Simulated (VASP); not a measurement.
# Si (Fd-3m) in VASP: a series of runs, part 2 of 2

VASP 6.6.1.

### Step 3. Single point, LDA

This run uses another cell than the first one, of 19.70 Å³/atom.

INCAR

```
SYSTEM = Si
  PREC = Accurate
  ENCUT = 500
  EDIFF = 1E-6
  ISMEAR = 0
  SIGMA = 0.02
  LREAL = .False.
  LASPH = .True.
  NELM = 120
  ALGO = Normal
  ISIF = 2
  LWAVE = .False.
  LCHARG = .True.
  LELF = .True.
  LVHAR = .True.
  NBANDS = 11
  GGA_COMPAT = .False.
```

KPOINTS

```
regular mesh
0
Gamma
  14 14 14
  0 0 0
```

POSCAR

```
Si
1.0
    0.0000000000      2.7009861707      2.7009861707
    2.7009861707      0.0000000000      2.7009861707
    2.7009861707      2.7009861707      0.0000000000
Si
2
Direct
    0.7500000000      0.7500000000      0.7500000000
    0.5000000000      0.5000000000      0.5000000000
```

Potentials or basis: VASP PAW LDA potentials, release 64 (Si).

On the command line:

```
cat potpaw_LDA.64/Si/POTCAR > POTCAR
mpirun -np 1 vasp_std > vasp.out
```

OUTCAR:

```text
SYSTEM = Si
   PREC = Accurate
   ENCUT = 500
   EDIFF = 1E-6
   ISMEAR = 0
   LREAL = .False.
   LASPH = .True.
   NELM = 120
   ISIF = 2

 ion  position               nearest neighbor table
   1  0.750  0.750  0.750-   2 2.34   2 2.34   2 2.34   2 2.34
   2  0.500  0.500  0.500-   1 2.34   1 2.34   1 2.34   1 2.34

  LATTYP: Found a face centered cubic cell.
 ALAT       =     5.4019723414

  Lattice vectors:

 A1 = (   0.0000000000,   2.7009861707,   2.7009861707)
 A2 = (   2.7009861707,   0.0000000000,   2.7009861707)
 A3 = (   2.7009861707,   2.7009861707,   0.0000000000)

Analysis of symmetry for initial positions (statically):
=====================================================================
 Subroutine PRICEL returns:
 Original cell was already a primitive cell.

 Routine SETGRP: Setting up the symmetry group for a
 face centered cubic supercell.

 Subroutine GETGRP returns: Found 48 space group operations
 (whereof 24 operations were pure point group operations)
 out of a pool of 48 trial point group operations.

The static configuration has the point symmetry T_d .
 The point group associated with its full space group is O_h .

Analysis of symmetry for dynamics (positions and initial velocities):
=====================================================================
 Subroutine PRICEL returns:
 Original cell was already a primitive cell.

 Routine SETGRP: Setting up the symmetry group for a
 face centered cubic supercell.

 Subroutine GETGRP returns: Found 48 space group operations
 (whereof 24 operations were pure point group operations)
 out of a pool of 48 trial point group operations.

The dynamic configuration has the point symmetry T_d .
 The point group associated with its full space group is O_h .

 Subroutine INISYM returns: Found 48 space group operations
 (whereof 24 operations are pure point group operations),
 and found     1 'primitive' translations

----------------------------------------------------------------------------------------

                                     Primitive cell

  volume of cell :      39.4092

  direct lattice vectors                    reciprocal lattice vectors
     0.000000000  2.700986171  2.700986171    -0.185117571  0.185117571  0.185117571
     2.700986171  0.000000000  2.700986171     0.185117571 -0.185117571  0.185117571
     2.700986171  2.700986171  0.000000000     0.185117571  0.185117571 -0.185117571

  length of vectors
     3.819771274  3.819771274  3.819771274     0.320633039  0.320633039  0.320633039

  position of ions in fractional coordinates (direct lattice)
     0.750000000  0.750000000  0.750000000
     0.500000000  0.500000000  0.500000000

  ion indices of the primitive-cell ions
   primitive index   ion index
                 1           1
                 2           2

----------------------------------------------------------------------------------------

 KPOINTS: regular mesh

Automatic generation of k-mesh.
 Grid dimensions read from file:
 generate k-points for:   14   14   14

 Generating k-lattice:

  Cartesian coordinates                     Fractional coordinates (reciprocal lattice)
    -0.013222684  0.013222684  0.013222684     0.071428571  0.000000000  0.000000000
     0.013222684 -0.013222684  0.013222684     0.000000000  0.071428571  0.000000000
[... 41 lines left out ...]
   number of dos      NEDOS =    301   number of ions     NIONS =      2
   total plane-waves  NPLWV =  21952
   dimension x,y,z NGX =    28 NGY =   28 NGZ =   28
   dimension x,y,z NGXF=    56 NGYF=   56 NGZF=   56
   ions per type =               2
   NGX,Y,Z   is equivalent  to a cutoff of  12.19, 12.19, 12.19 a.u.
   NGXF,Y,Z  is equivalent  to a cutoff of  24.37, 24.37, 24.37 a.u.
 SYSTEM =  Si
   PREC   = accura    normal or accurate (medium, high low for compatibility)
   ISTART =      0    job   : 0-new  1-cont  2-samecut
   ICHARG =      2    charge: 1-file 2-atom 10-const
   ISPIN  =      1    spin polarized calculation?
   LNONCOLLINEAR =      F non collinear calculations
   LSORBIT =      F    spin-orbit coupling
   LASPH  =      T    aspherical Exc in radial PAW
   ENCUT  =  500.0 eV  36.75 Ry    6.06 a.u.   6.96  6.96  6.96*2*pi/ulx,y,z
   NELM   =    120;   NELMIN=  2; NELMDL= -5     # of ELM steps
   EDIFF  = 0.1E-05   stopping-criterion for ELM
   LREAL  =      F    real-space projection
   EDIFFG = 0.1E-04   stopping-criterion for IOM
   NSW    =      0    number of steps for IOM
   IBRION =     -1    ionic relax: 0-MD 1-quasi-New 2-CG
   NFREE  =      0    steps in history (QN), initial steepest desc. (CG)
   ISIF   =      2    stress and relaxation
   ISYM   =      2    0-nonsym 1-usesym 2-fastsym
   POTIM  = 0.5000    time-step for ionic-motion
   TEBEG  =    0.0;   TEEND  =   0.0 temperature during run
   PSTRESS=    0.0 pullay stress
   NELECT =       8.0000    total number of electrons
   NUPDOWN=      -1.0000    fix difference up-down
   EMIN   =  10.00;   EMAX   =-10.00  energy-range for DOS
   EFERMI =   0.00;   METHOD = LEGACY
   ISMEAR =     0;   SIGMA  =   0.02  broadening in eV -4-tet -1-fermi 0-gaus
   EFERMI_NEDOS =   21; number of points for ismear=-14 and -15
   IALGO  =     38    algorithm
   IMIX   =      4    mixing-type and parameters
     AMIX     =   0.40;   BMIX     =  1.00
     AMIX_MAG =   1.60;   BMIX_MAG =  1.00
  volume/ion in A,a.u.               =      19.70       132.97
  Fermi-wavevector in a.u.,A,eV,Ry     =   0.962142  1.818185 12.595145  0.925717
  Thomas-Fermi vector in A             =   2.091575
   LORBIT       =      0    0 simple, 1 ext, 2 COOP (PROOUT), +10 PAW based schemes
   GGA     = CA    functional components
   LHFCALC =     F    Hartree Fock is set to
   AEXX    =    0.0000 exact exchange contribution
   IVDW    =     0    specifies the selected vdW correction
   LEPSILON=     F    determine dielectric tensor
   LRPA    =     F    only Hartree local field effects (RPA)
 non-spin polarized calculation
 Gauss-broadening in eV      SIGMA  =   0.02
  energy-cutoff  :      500.00
  volume of cell :       39.41
 maximum number of plane-waves:      1013
   NGX = 13   NGY = 13   NGZ = 13

 number of electron       8.0000001 magnetization

 Free energy of the ion-electron system (eV)
  ---------------------------------------------------
  ext. energy  EPLUGINS =         0.00000000
  ---------------------------------------------------
  free energy    TOTEN  =       -11.91983949 eV

  energy without entropy =      -11.91983949  energy(sigma->0) =      -11.91983949

 E-fermi :   6.0889     XC(G=0):  -9.6657

 val. band max:        5.9329430135   @ k =   0.0000   0.0000   0.0000
 cond. band min:       6.3747303267   @ k =   0.4286   0.4286   0.0000
 fundamental gap:      0.4417873132
 Fermi energy:         6.0889485577

 k-point     1 :       0.0000    0.0000    0.0000
  band No.  band energies     occupation
      1      -6.1335      2.00000
      2       5.9329      2.00000
      3       5.9329      2.00000
      4       5.9329      2.00000
      5       8.4640      0.00000
      6       8.4640      0.00000
      7       8.4640      0.00000
      8       9.3251      0.00000
      9      13.6691      0.00000
     10      13.6691      0.00000
     11      13.6786      0.00000
[... 309 lines left out ...]
 k-point    24 :       0.2857    0.1429    0.0000
  band No.  band energies     occupation
      1      -5.1562      2.00000
      2       2.1463      2.00000
      3       4.3506      2.00000
      4       4.3912      2.00000
      5       7.9370      0.00000
      6       9.8380      0.00000
      7      10.4081      0.00000
      8      10.6727      0.00000
      9      14.1184      0.00000
     10      14.4419      0.00000
     11      16.0213      0.00000

 [... further k-points ...]

------------------------ aborting loop because EDIFF is reached ----------------------------------------

  FORCE on cell =-STRESS in cart. coord.  units (eV):
  Direction    XX          YY          ZZ          XY          YZ          ZX
  --------------------------------------------------------------------------------------
  -------------------------------------------------------------------------------------
  Total        0.0111484      0.0111484      0.0111484      0.0000000      0.0000000      0.0000000
  in kB        0.4532375      0.4532375      0.4532375      0.0000000      0.0000000      0.0000000
  external PRESSURE =       0.4532375 kB  Pullay stress =       0.0000000 kB

 VOLUME and BASIS-vectors are now :
 -----------------------------------------------------------------------------
  energy-cutoff  :      500.00
  volume of cell :       39.41
      direct lattice vectors                 reciprocal lattice vectors
     0.000000000  2.700986171  2.700986171    -0.185117571  0.185117571  0.185117571
     2.700986171  0.000000000  2.700986171     0.185117571 -0.185117571  0.185117571
     2.700986171  2.700986171  0.000000000     0.185117571  0.185117571 -0.185117571

 POSITION                                       TOTAL-FORCE (eV/Angst)
 -----------------------------------------------------------------------------------
      4.05148      4.05148      4.05148        -0.000000      0.000000      0.000000
      2.70099      2.70099      2.70099         0.000000     -0.000000     -0.000000
 -----------------------------------------------------------------------------------
    total drift:                                0.000000      0.000000     -0.000000

  FREE ENERGIE OF THE ION-ELECTRON SYSTEM (eV)
  ---------------------------------------------------
  free  energy   TOTEN  =       -11.9198394899 eV

  energy  without entropy=      -11.9198394899  energy(sigma->0) =      -11.91983949
```

stdout:

```text
POSCAR found type information on POSCAR Si
 POSCAR found :  1 types and       2 ions
 scaLAPACK will be used
 LDA part: xc-table for (Slater(with rela. corr.)+CA(PZ))
 , standard interpolation
 POSCAR, INCAR and KPOINTS ok, starting setup
 FFT: planning ... GRIDC
 FFT: planning ... GRID_SOFT
 FFT: planning ... GRID
 WAVECAR not read
 entering main loop
```

It took 24 s on 1 thread of Intel Xeon (Emerald Rapids), shared host; peak memory 0.15 GiB.

Results:

```yaml
Free_energy: -11.9198 eV
Pressure: 0.0 GPa
Band_gap_on_the_k_mesh: 0.44 eV (least direct gap 2.53 eV)
```

A k mesh can miss the band edges. A hybrid or GW would open this gap; LDA tends to underestimate it.
